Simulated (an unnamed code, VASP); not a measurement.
## Al2O3 in VASP and in the unnamed code

The input INCAR:

```
SYSTEM = Al2O3
ALGO = Normal
EDIFF = 1E-6
ENCUT = 600
GGA_COMPAT = .FALSE.
ISIF = 2
ISMEAR = 0
LASPH = .TRUE.
LCHARG = .TRUE.
LELF = .TRUE.
LREAL = .FALSE.
LVHAR = .TRUE.
LWAVE = .FALSE.
NBANDS = 49
NELM = 120
PREC = Accurate
SIGMA = 0.05
```

Contents of KPOINTS:

```
k-points
0
G
  9 9 2
  0 0 0
```

File POSCAR:

```
Al2O3
1.0
   -1.4941055289     -2.5878666879      0.0000000000
    1.4941055289     -2.5878666879      0.0000000000
    0.0000000000     -4.7445947856     17.1539228144
Al O
6 9
Direct
    0.4888285636      0.4888285636      0.5576212899
   -0.4834047698     -0.4834047698      0.8909546232
    0.4610618969      0.4610618969      0.2242879565
    0.9475111885      0.9475111885      0.0572584395
   -0.0247221448     -0.0247221448      0.3905917728
    0.0030445219      0.0030445219      0.7239251061
    0.3377194696      0.3377194696      0.7224615800
    0.2821861363      0.2821861363      0.0557949133
    0.3099528030      0.3099528030      0.3891282466
    0.8455441056      0.8455441056      0.1684912124
   -0.1266892277     -0.1266892277      0.5018245457
   -0.0989225610     -0.0989225610      0.8351578790
    0.1344826077      0.1344826077      0.9441664583
    0.0789492743      0.0789492743      0.2774997916
    0.1067159410      0.1067159410      0.6108331250
```

Input for the unnamed code:

```yaml
crystal:
  lattice:
    - [-1.4941055289, -2.5878666879, 0.0]
    - [1.4941055289, -2.5878666879, 0.0]
    - [0.0, -4.7445947856, 17.1539228144]
  atoms:
    - { symbol: Al, position: [0.4888285636, 0.4888285636, 0.5576212899] }
    - { symbol: Al, position: [-0.4834047698, -0.4834047698, 0.8909546232] }
    - { symbol: Al, position: [0.4610618969, 0.4610618969, 0.2242879565] }
    - { symbol: Al, position: [0.9475111885, 0.9475111885, 0.0572584395] }
    - { symbol: Al, position: [-0.0247221448, -0.0247221448, 0.3905917728] }
    - { symbol: Al, position: [0.0030445219, 0.0030445219, 0.7239251061] }
    - { symbol: O, position: [0.3377194696, 0.3377194696, 0.72246158] }
    - { symbol: O, position: [0.2821861363, 0.2821861363, 0.0557949133] }
    - { symbol: O, position: [0.309952803, 0.309952803, 0.3891282466] }
    - { symbol: O, position: [0.8455441056, 0.8455441056, 0.1684912124] }
    - { symbol: O, position: [-0.1266892277, -0.1266892277, 0.5018245457] }
    - { symbol: O, position: [-0.098922561, -0.098922561, 0.835157879] }
    - { symbol: O, position: [0.1344826077, 0.1344826077, 0.9441664583] }
    - { symbol: O, position: [0.0789492743, 0.0789492743, 0.2774997916] }
    - { symbol: O, position: [0.106715941, 0.106715941, 0.610833125] }
basis:
  ecutwfc: 420
kpoints:
  mp_grid: { grid: [9, 9, 2] }
hamiltonian:
  xc: lda
scf:
  occupations: { method: gaussian, width: 0.05 }
output:
  forces: true
  stress: true
  eigenvalues: true
```

Alike in both runs: task single point; functional LDA; k mesh 9 × 9 × 2; occupations gaussian, width 0.05 eV; no spin polarisation.

|  | VASP | unnamed code |
| --- | --- | --- |
| version | VASP 6.6.1 | unnamed code |
| potentials or method | VASP PAW LDA potentials, release 64 (Al, O) | scalar-relativistic, plane waves, PAW |
| plane-wave cutoff (eV) | 600 | 420 |
| valence electrons in the cell | 72 | 72 |

|  | VASP | unnamed code | unnamed code less VASP |
| --- | --- | --- | --- |
| gap on the k mesh at the Fermi level (eV) | 4.20 | 4.20 | -0.003 |
| least direct gap on the mesh (eV) | 4.20 | 4.20 | -0.003 |
| pressure (GPa) | 0.8 | 0.2 | -0.62 |
| traceless stress, the component that is largest in VASP (GPa) | -3.87 | -3.85 | +0.015 |
| rms of the force components (eV/Å) | 0.289 | 0.289 | -0.0004 |

LDA's correlation is that of Perdew and Zunger in VASP and of Perdew and Wang (1992) in the unnamed code. Atom by atom the forces differ by 0.003 eV/Å (rms over components).

Cost of the runs:

- unnamed code: 17 s of wall time on 2 threads of an Arm Neoverse V1, started by `dft run input.yaml --threads 2 --pin off --max-ram 5120MiB --backend cpu --events-out ev --progress --plain --runs-dir out`.

Each time is that of a single run on a host shared with other jobs, which can slow it. A run may also have computed things that aren't shown. The unnamed code was a development build.
